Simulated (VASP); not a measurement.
Here is a VASP 6.6.1 calculation.

File INCAR:

```
SYSTEM = CoSi2
ALGO = Normal
EDIFF = 1E-6
ENCUT = 520
GGA = PS
ISIF = 2
ISMEAR = 0
ISYM = 0
LASPH = .TRUE.
LCHARG = .FALSE.
LREAL = .FALSE.
LWAVE = .FALSE.
NBANDS = 16
NELM = 60
PREC = Accurate
SIGMA = 0.1
```

Contents of KPOINTS:

```
k-points
0
G
  9 9 11
  0 0 0
```

POSCAR

```
CoSi2
1.0
    3.7565103795      0.0000000000      0.0000000000
   -1.8782551897      3.2532334182      0.0000000000
    1.8782551897      1.0844111394      3.0671778811
Co Si
1 2
Direct
    0.0000000000      0.0000000000      0.0000000000
    0.5000000000      0.7500000000      0.7500000000
    0.5000000000      0.2500000000      0.2500000000
```

Potentials or basis: VASP PAW PBE potentials, release 64 (Co, Si).

Run with:

```sh
$ cat potpaw_PBE.64/Co/POTCAR potpaw_PBE.64/Si/POTCAR > POTCAR
$ mpirun -np 1 vasp_std > vasp.out
```

**Question.** What does it give for the pressure?

**Answer.** 0.0 GPa.

**Question.** Predict the band gap on the k mesh.

**Answer.** Zero (an odd number of electrons rules out a gap without spin polarisation).

Caveat: the PAW data sets were made with another functional, which shifts forces and pressure a little; the run has no spin polarisation. Spin polarisation is off, so any magnetic state and its effect on volume and gap are missing.

Run time: the PBEsol single point behind this (3 atoms in its input) needed 6 min on one MPI rank of Intel Xeon 8259CL. The host was shared with other jobs.
